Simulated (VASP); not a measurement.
# MoS2: single point with PBE

The system is MoS2, a slab with vacuum.

```xyz
3
Lattice="3.1839 0.0000 0.0000 -1.5919 2.7573 0.0000 0.0000 0.0000 30.5725" Properties=species:S:1:pos:R:3 pbc="T T T"
Mo    0.0000    1.8382    9.0000
S     1.5919    0.9191   10.5524
S     1.5919    0.9191    7.4476
```

```
Program             : VASP 6.6.1
Task                : single point
Functional          : PBE
Potentials or basis : VASP PAW PBE potentials, release 64 (Mo_sv, S)
Cutoff              : 520 eV
k mesh              : 12 × 12 × 1
Occupations         : gaussian, width 0.01 eV
Spin                : no spin polarisation
```

| Property | Result |
| --- | --- |
| Largest force | 0.186 eV/Å |
| Band gap on the k mesh | 1.61 eV (least direct gap 1.66 eV) |

Forces on the atoms (eV/Å):
```
Mo   0.000  0.000  0.000
S    0.000  0.000  0.186
S    0.000  0.000 -0.186
```

Levels at points of the mesh, in eV from the valence-band top:
```csv
k point,band 10,band 11,band 12,band 13,band 14,band 15,band 16,band 17
"(0.00, 0.00, 0.00)",-1.78,-1.57,-1.57,0.00,2.73,2.73,3.00,3.00
"(0.50, 0.00, 0.00)",-3.23,-1.88,-1.04,-0.66,2.20,2.73,3.87,4.32
```

It took 91 s on 1 thread of Intel(R) Xeon(R) Platinum 8488C (Sapphire Rapids) (shared host), peak memory 0.41 GiB.
